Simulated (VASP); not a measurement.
Write the native input for VASP 6.6.1 that does the following.

```
Task                    : single point
Functional              : PBE
Potentials or basis     : VASP PAW PBE potentials, release 64 (Sc_sv, Cu, Ga_d)
Cutoff                  : 520 eV
k mesh                  : 9 × 9 × 9
Occupations             : fermi-dirac, width 0.0513 eV
Spin                    : no spin polarisation
Dipole correction       : no
k mesh for the DOS      : 14 × 14 × 14
Occupations for the DOS : tetrahedron
Further INCAR settings  : ALGO = Normal; EDIFF = 1e-07; NBANDS = 38
```

ScGa3Cu:

```
Sc Cu Ga
1.0
     0.00000    4.02944    0.00000
     4.02944    0.00000    0.00000
     2.01472    2.01472   -5.02052
Sc Cu Ga
1 1 3
Direct
  0.14860 0.14860 0.70280
  0.51808 0.51808 0.96384
  0.89842 0.39842 0.20316
  0.39842 0.89842 0.20316
  0.74440 0.74440 0.51120
```

One way to write it, as run:

POSCAR

```
ScGa3Cu
1.0
    0.0000000000      4.0294360000      0.0000000000
    4.0294360000      0.0000000000      0.0000000000
    2.0147180000      2.0147180000     -5.0205200000
Sc Cu Ga
1 1 3
Direct
    0.1486000000      0.1486000000      0.7028000000
    0.5180800000      0.5180800000      0.9638400000
    0.8984200000      0.3984200000      0.2031600000
    0.3984200000      0.8984200000      0.2031600000
    0.7444000000      0.7444000000      0.5112000000
```

INCAR.step1

```
SYSTEM = ScGa3Cu
PREC = Accurate
ENCUT = 520
EDIFF = 1E-7
ISMEAR = -1
SIGMA = 0.0513
LREAL = .FALSE.
LASPH = .TRUE.
NELM = 80
ALGO = Normal
ISIF = 2
LWAVE = .FALSE.
LCHARG = .TRUE.
LMAXMIX = 4
GGA = PE
NBANDS = 38
```

KPOINTS.step1

```
regular mesh
0
G
  9 9 9
  0 0 0
```

INCAR.step2

```
SYSTEM = ScGa3Cu
PREC = Accurate
ENCUT = 520
EDIFF = 1E-7
ISMEAR = -5
SIGMA = 0.0513
LREAL = .FALSE.
LASPH = .TRUE.
NELM = 80
ALGO = Normal
ISIF = 2
LWAVE = .FALSE.
LCHARG = .FALSE.
LMAXMIX = 4
GGA = PE
LORBIT = 10
NBANDS = 38
NEDOS = 2001
ICHARG = 11
```

KPOINTS.step2

```
regular mesh
0
G
  14 14 14
  0 0 0
```

Potentials or basis: VASP PAW PBE potentials, release 64 (Sc_sv, Cu, Ga_d).

Command:

```bash
$ cat potpaw_PBE.64/Sc_sv/POTCAR potpaw_PBE.64/Cu/POTCAR potpaw_PBE.64/Ga_d/POTCAR > POTCAR
$ cp INCAR.step1 INCAR
$ cp KPOINTS.step1 KPOINTS
$ mpirun -np 1 vasp_std > vasp.out
$ cp INCAR.step2 INCAR
$ cp KPOINTS.step2 KPOINTS
$ mpirun -np 1 vasp_std > vasp.out
```

Results of the run:

| Item | Value |
| --- | --- |
| Valence electrons inside the program's atomic spheres | Sc 9.27; Cu 10.19; Ga 11.75, 11.83 (each value once) |

Run time: 7.6 min on 1 thread of AMD EPYC 9R45 96-Core Processor (Zen 5), on a shared host, peak memory 0.71 GiB.
